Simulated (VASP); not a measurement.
# SnGeH2 in VASP: single point with PBE+D3(BJ)

Aim: the single point of SnGeH2 with PBE+D3(BJ).

All numbers are computed with VASP 6.6.1; they aren't measurements. Logs are shortened: lines on timing, memory, paths and dates and some standing lists are left out, and cuts for length are marked.

## 1. The cell of the first run

The cell holds a slab with vacuum, 4 atoms: a = 4.229 Å, b = 4.229 Å, c = 32.000 Å, α = 90.00°, β = 90.00°, γ = 120.00°.

## 2. Single point, PBE+D3(BJ)

The input, INCAR:

```
ALGO     = Normal         # electronic algorithm
DIPOL    = 0.5 0.5 0.499
EDIFF    = 1E-6           # SCF threshold, eV
ENCUT    = 410            # plane-wave cutoff, eV
GGA      = PE             # functional
GGA_COMPAT= False        
IDIPOL   = 3            
ISIF     = 2              # what is computed and relaxed
ISMEAR   = 0              # smearing method
IVDW     = 12             # dispersion correction
LASPH    = True           # aspherical terms in the spheres
LCHARG   = False          # write CHGCAR
LDIPOL   = True         
LREAL    = False          # projectors in reciprocal space
LWAVE    = False          # write WAVECAR
NBANDS   = 23             # bands
NELM     = 120            # most SCF steps
NELMDL   = -8           
PREC     = Accurate       # precision mode
SIGMA    = 0.1            # smearing width, eV
```

The input, KPOINTS:

```
k-points
0
Gamma
  6 6 1
```

The input, POSCAR:

```
SnGeH2
1.0
    4.2294700000      0.0000000000      0.0000000000
   -2.1147350000      3.6628284645      0.0000000000
    0.0000000000      0.0000000000     32.0000000000
Ge Sn H
1 1 2
Direct
    0.3333333333      0.6666666667      0.5134895833
    0.6666666667      0.3333333333      0.4865104167
    0.3333333333      0.6666666667      0.5606770833
    0.6666666667      0.3333333333      0.4333854167
```

Potentials or basis: VASP PAW PBE potentials, release 64 (Ge_d, Sn_d, H).

Run with:

```sh
> cat potpaw_PBE.64/Ge_d/POTCAR potpaw_PBE.64/Sn_d/POTCAR potpaw_PBE.64/H/POTCAR > POTCAR
> mpirun -np 1 vasp_std > vasp.out
```

OUTCAR:

```text
EDIFF = 1E-6
   ENCUT = 410
   GGA = PE
   ISIF = 2
   ISMEAR = 0
   IVDW = 12
   LASPH = True
   LREAL = False
   NELM = 120
   NELMDL = -8
   PREC = Accurate
 IVDW          = 12

 ion  position               nearest neighbor table
   1  0.333  0.667  0.513-   3 1.51   2 2.59   2 2.59   2 2.59
   2  0.667  0.333  0.487-   4 1.70   1 2.59   1 2.59   1 2.59
   3  0.333  0.667  0.561-   1 1.51
   4  0.667  0.333  0.433-   2 1.70

  LATTYP: Found a hexagonal cell.
 ALAT       =     4.2294700000
 C/A-ratio  =     7.5659598011

  Lattice vectors:

 A1 = (   4.2294700000,   0.0000000000,   0.0000000000)
 A2 = (  -2.1147350000,   3.6628284645,   0.0000000000)
 A3 = (   0.0000000000,   0.0000000000,  32.0000000000)

Analysis of symmetry for initial positions (statically):
=====================================================================
 Subroutine PRICEL returns:
 Original cell was already a primitive cell.

 Routine SETGRP: Setting up the symmetry group for a
 hexagonal supercell.

 Subroutine GETGRP returns: Found  6 space group operations
 (whereof  6 operations were pure point group operations)
 out of a pool of 24 trial point group operations.

The static configuration has the point symmetry C_3v.

Analysis of symmetry for dynamics (positions and initial velocities):
=====================================================================
 Subroutine PRICEL returns:
 Original cell was already a primitive cell.

 Routine SETGRP: Setting up the symmetry group for a
 hexagonal supercell.

 Subroutine GETGRP returns: Found  6 space group operations
 (whereof  6 operations were pure point group operations)
 out of a pool of 24 trial point group operations.

The dynamic configuration has the point symmetry C_3v.

 Subroutine INISYM returns: Found  6 space group operations
 (whereof  6 operations are pure point group operations),
 and found     1 'primitive' translations

----------------------------------------------------------------------------------------

                                     Primitive cell

  volume of cell :     495.7383

  direct lattice vectors                    reciprocal lattice vectors
     4.229470000  0.000000000  0.000000000     0.236436244  0.136506529  0.000000000
    -2.114735000  3.662828464  0.000000000     0.000000000  0.273013058  0.000000000
     0.000000000  0.000000000 32.000000000     0.000000000  0.000000000  0.031250000

  length of vectors
     4.229470000  4.229470000 32.000000000     0.273013058  0.273013058  0.031250000

  position of ions in fractional coordinates (direct lattice)
     0.333333333  0.666666667  0.513489583
     0.666666667  0.333333333  0.486510417
     0.333333333  0.666666667  0.560677083
     0.666666667  0.333333333  0.433385417

  ion indices of the primitive-cell ions
   primitive index   ion index
                 1           1
                 2           2
                 3           3
                 4           4

----------------------------------------------------------------------------------------

 KPOINTS: k-points

Automatic generation of k-mesh.
 Grid dimensions read from file:
 generate k-points for:    6    6    1

 Generating k-lattice:

  Cartesian coordinates                     Fractional coordinates (reciprocal lattice)
     0.039406041  0.022751088  0.000000000     0.166666667  0.000000000  0.000000000
     0.000000000  0.045502176  0.000000000     0.000000000  0.166666667  0.000000000
     0.000000000  0.000000000  0.031250000     0.000000000  0.000000000  1.000000000

  Length of vectors
     0.045502176  0.045502176  0.031250000

  Shift w.r.t. Gamma in fractional coordinates (k-lattice)
     0.000000000  0.000000000  0.000000000

 Subroutine IBZKPT returns following result:
 ===========================================

 Found      7 irreducible k-points:

 Following reciprocal coordinates:
            Coordinates               Weight
  0.000000  0.000000  0.000000      1.000000
  0.166667  0.000000  0.000000      6.000000
  0.333333  0.000000  0.000000      6.000000
  0.500000  0.000000  0.000000      3.000000
  0.166667  0.166667  0.000000      6.000000
  0.333333  0.166667  0.000000     12.000000
  0.333333  0.333333  0.000000      2.000000
   k-points           NKPTS =      7   k-points in BZ     NKDIM =      7   number of bands    NBANDS=     23
   number of dos      NEDOS =    301   number of ions     NIONS =      4
   total plane-waves  NPLWV = 169344
   dimension x,y,z NGX =    28 NGY =   28 NGZ =  216
   dimension x,y,z NGXF=    56 NGYF=   56 NGZF=  432
   ions per type =               1   1   2
   NGX,Y,Z   is equivalent  to a cutoff of  11.01, 11.01, 11.22 a.u.
   NGXF,Y,Z  is equivalent  to a cutoff of  22.01, 22.01, 22.44 a.u.
 SYSTEM =  unknown system
   PREC   = accura    normal or accurate (medium, high low for compatibility)
   ISTART =      0    job   : 0-new  1-cont  2-samecut
   ICHARG =      2    charge: 1-file 2-atom 10-const
   ISPIN  =      1    spin polarized calculation?
   LNONCOLLINEAR =      F non collinear calculations
   LSORBIT =      F    spin-orbit coupling
   LASPH  =      T    aspherical Exc in radial PAW
   ENCUT  =  410.0 eV  30.13 Ry    5.49 a.u.   6.98  6.98 52.83*2*pi/ulx,y,z
   NELM   =    120;   NELMIN=  2; NELMDL= -8     # of ELM steps
   EDIFF  = 0.1E-05   stopping-criterion for ELM
   LREAL  =      F    real-space projection
   EDIFFG = 0.1E-04   stopping-criterion for IOM
   NSW    =      0    number of steps for IOM
   IBRION =     -1    ionic relax: 0-MD 1-quasi-New 2-CG
   NFREE  =      0    steps in history (QN), initial steepest desc. (CG)
   ISIF   =      2    stress and relaxation
   ISYM   =      2    0-nonsym 1-usesym 2-fastsym
   POTIM  = 0.5000    time-step for ionic-motion
   TEBEG  =    0.0;   TEEND  =   0.0 temperature during run
   PSTRESS=    0.0 pullay stress
   NELECT =      30.0000    total number of electrons
   NUPDOWN=      -1.0000    fix difference up-down
   EMIN   =  10.00;   EMAX   =-10.00  energy-range for DOS
   EFERMI =   0.00;   METHOD = LEGACY
   ISMEAR =     0;   SIGMA  =   0.10  broadening in eV -4-tet -1-fermi 0-gaus
   EFERMI_NEDOS =   21; number of points for ismear=-14 and -15
   IALGO  =     38    algorithm
   IMIX   =      4    mixing-type and parameters
     AMIX     =   0.40;   BMIX     =  1.00
     AMIX_MAG =   1.60;   BMIX_MAG =  1.00
  volume/ion in A,a.u.               =     123.93       836.35
  Fermi-wavevector in a.u.,A,eV,Ry     =   0.642734  1.214591  5.620657  0.413107
  Thomas-Fermi vector in A             =   1.709501
   LORBIT       =      0    0 simple, 1 ext, 2 COOP (PROOUT), +10 PAW based schemes
   GGA     = PE    functional components
   LHFCALC =     F    Hartree Fock is set to
   AEXX    =    0.0000 exact exchange contribution
   IVDW    =    12    specifies the selected vdW correction
   LEPSILON=     F    determine dielectric tensor
   LRPA    =     F    only Hartree local field effects (RPA)
 non-spin polarized calculation
 Gauss-broadening in eV      SIGMA  =   0.10
  energy-cutoff  :      410.00
  volume of cell :      495.74
 maximum number of plane-waves:      9380
 NGX is ok and might be reduce to    28
   NGX = 13   NGY = 13   NGZ =105

 dipolmoment           0.000000      0.000000      0.000117 electrons x Angstroem

 number of electron      29.9999993 magnetization

 dipolmoment           0.000000      0.000000     -0.013702 electrons x Angstroem

 Free energy of the ion-electron system (eV)
  ---------------------------------------------------
  ext. energy  EPLUGINS =         0.00000000
  ---------------------------------------------------
  free energy    TOTEN  =       -14.35003673 eV

  energy without entropy =      -14.35003673  energy(sigma->0) =      -14.35003673

 E-fermi :  -2.8688     XC(G=0):  -1.6277

 val. band max:       -3.3927398109   @ k =   0.0000   0.0000   0.0000
 cond. band min:      -2.2601001765   @ k =   0.0000   0.0000   0.0000
 fundamental gap:      1.1326396344
 Fermi energy:        -2.8688062673

 k-point     1 :       0.0000    0.0000    0.0000
  band No.  band energies     occupation
      1     -27.4981      2.00000
      2     -27.4981      2.00000
      3     -27.4965      2.00000
      4     -27.4455      2.00000
      5     -27.4455      2.00000
      6     -24.4983      2.00000
[... 15 lines left out ...]
     22       1.2644      0.00000
     23       1.6794      0.00000

 k-point     2 :       0.1667    0.0000    0.0000
  band No.  band energies     occupation
      1     -27.4992      2.00000
      2     -27.4983      2.00000
      3     -27.4957      2.00000
      4     -27.4453      2.00000
      5     -27.4446      2.00000
      6     -24.4960      2.00000
[... 15 lines left out ...]
     22       1.5001      0.00000
     23       1.8361      0.00000

 k-point     3 :       0.3333    0.0000    0.0000
  band No.  band energies     occupation
      1     -27.4993      2.00000
      2     -27.4985      2.00000
      3     -27.4960      2.00000
      4     -27.4449      2.00000
      5     -27.4429      2.00000
      6     -24.4935      2.00000
[... 15 lines left out ...]
     22       2.5489      0.00000
     23       2.6881      0.00000

 k-point     4 :       0.5000    0.0000    0.0000
  band No.  band energies     occupation
      1     -27.4986      2.00000
      2     -27.4980      2.00000
      3     -27.4973      2.00000
      4     -27.4447      2.00000
      5     -27.4421      2.00000
      6     -24.4935      2.00000
[... 15 lines left out ...]
     22       3.6970      0.00000
     23       3.8038      0.00000

 k-point     5 :       0.1667    0.1667    0.0000
  band No.  band energies     occupation
      1     -27.5005      2.00000
      2     -27.4981      2.00000
      3     -27.4952      2.00000
      4     -27.4449      2.00000
      5     -27.4434      2.00000
      6     -24.4925      2.00000
[... 15 lines left out ...]
     22       2.2278      0.00000
     23       2.4631      0.00000

 k-point     6 :       0.3333    0.1667    0.0000
  band No.  band energies     occupation
      1     -27.5017      2.00000
      2     -27.4981      2.00000
      3     -27.4944      2.00000
      4     -27.4446      2.00000
      5     -27.4422      2.00000
      6     -24.4893      2.00000
[... 15 lines left out ...]
     22       3.3907      0.00000
     23       3.5073      0.00000

 k-point     7 :       0.3333    0.3333    0.0000
  band No.  band energies     occupation
      1     -27.5032      2.00000
      2     -27.4982      2.00000
      3     -27.4927      2.00000
      4     -27.4444      2.00000
      5     -27.4419      2.00000
      6     -24.4823      2.00000
[... 15 lines left out ...]
     22       3.6895      0.00000
     23       3.8337      0.00000

------------------------ aborting loop because EDIFF is reached ----------------------------------------

 vacuum level on the upper side and lower side of the slab       (xc-potential included)        -0.084         0.072

 Edisp (eV)   -0.36126

 E8    (eV) :    -0.1643

  FORCE on cell =-STRESS in cart. coord.  units (eV):
  Direction    XX          YY          ZZ          XY          YZ          ZX
  --------------------------------------------------------------------------------------
  -------------------------------------------------------------------------------------
  Total       1.37346     1.37346     1.30471     0.00000     0.00000     0.00000
  in kB       4.43887     4.43887     4.21670     0.00000     0.00000     0.00000
  external pressure =        4.36 kB  Pullay stress =        0.00 kB

 VOLUME and BASIS-vectors are now :
 -----------------------------------------------------------------------------
  energy-cutoff  :      410.00
  volume of cell :      495.74
      direct lattice vectors                 reciprocal lattice vectors
     4.229470000  0.000000000  0.000000000     0.236436244  0.136506529  0.000000000
    -2.114735000  3.662828464  0.000000000     0.000000000  0.273013058  0.000000000
     0.000000000  0.000000000 32.000000000     0.000000000  0.000000000  0.031250000

 POSITION                                       TOTAL-FORCE (eV/Angst)
 -----------------------------------------------------------------------------------
     -0.00000      2.44189     16.43167         0.000000      0.000000     -0.604513
      2.11474      1.22094     15.56833        -0.000000     -0.000000      0.386536
     -0.00000      2.44189     17.94167        -0.000000      0.000000      0.576484
      2.11474      1.22094     13.86833        -0.000000      0.000000     -0.358507
 -----------------------------------------------------------------------------------
    total drift:                               -0.000007      0.000002      0.002695

  FREE ENERGIE OF THE ION-ELECTRON SYSTEM (eV)
  ---------------------------------------------------
  free  energy   TOTEN  =       -14.7113004148 eV

  energy  without entropy=      -14.7113004148  energy(sigma->0) =      -14.71130041

 vacuum level on the upper side and lower side of the slab         1.070         1.229
```

It took 2.7 min on 1 thread of Intel Xeon (Emerald Rapids), shared host; peak memory 0.44 GiB.

Results:

```
Free energy                : -14.7113 eV
Largest force              : 0.605 eV/Å
Band gap on the k mesh     : 1.13 eV
Dispersion energy per atom : -0.090 eV
```

Forces on the atoms (eV/Å):
```
Ge   0.000  0.000 -0.605
Sn   0.000  0.000  0.387
H    0.000  0.000  0.576
H    0.000  0.000 -0.359
```

Caveat: spin-orbit coupling is left out, which moves the levels of the heavy elements.
